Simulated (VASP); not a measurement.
Set up this calculation in VASP 6.6.1, as the native input.

| Property | Result |
| --- | --- |
| Task | single point |
| Functional | PBE |
| Potentials or basis | VASP PAW PBE potentials, release 64 (Co, Al) |
| Cutoff | 520 eV |
| k mesh | 14 × 14 × 14 |
| Occupations | fermi-dirac, width 0.1 eV |
| Spin | no spin polarisation |
| Dipole correction | no |
| Further INCAR settings | ALGO = Normal; EDIFF = 1e-06; NBANDS = 13 |

The structure of AlCo (CsCl type) lies in POSCAR:

```
AlCo
1.0
    2.8524807722      0.0000000000      0.0000000000
    0.0000000000      2.8524807722      0.0000000000
    0.0000000000      0.0000000000      2.8524807722
Co Al
1 1
Direct
    0.0000000000      0.0000000000      0.0000000000
    0.5000000000      0.5000000000      0.5000000000
```

One way to write it, as run:

INCAR

```
PREC = Accurate ; ENCUT = 520
EDIFF = 1E-6 ; ISMEAR = -1
SIGMA = 0.1 ; LREAL = False
LASPH = True ; NELM = 100
ALGO = Normal ; ISIF = 2
LWAVE = False ; LCHARG = False
GGA = PE ; NBANDS = 13
```

KPOINTS

```
Automatic mesh
0
Gamma
  14 14 14
```

Potentials or basis: VASP PAW PBE potentials, release 64 (Co, Al).

Launch:

```console
$ cat potpaw_PBE.64/Co/POTCAR potpaw_PBE.64/Al/POTCAR > POTCAR
$ mpirun -np 1 vasp_std > vasp.out
```

It gave:

```json
{
  "Pressure": "0.0 GPa",
  "Band gap on the k mesh": "zero (bands 6 and 7 overlap by 2.63 eV)"
}
```

Caveat: the run has no spin polarisation.

Run time: 24 s on 1 thread of Intel Xeon 8259CL, with other jobs on the host, peak memory 0.17 GiB.
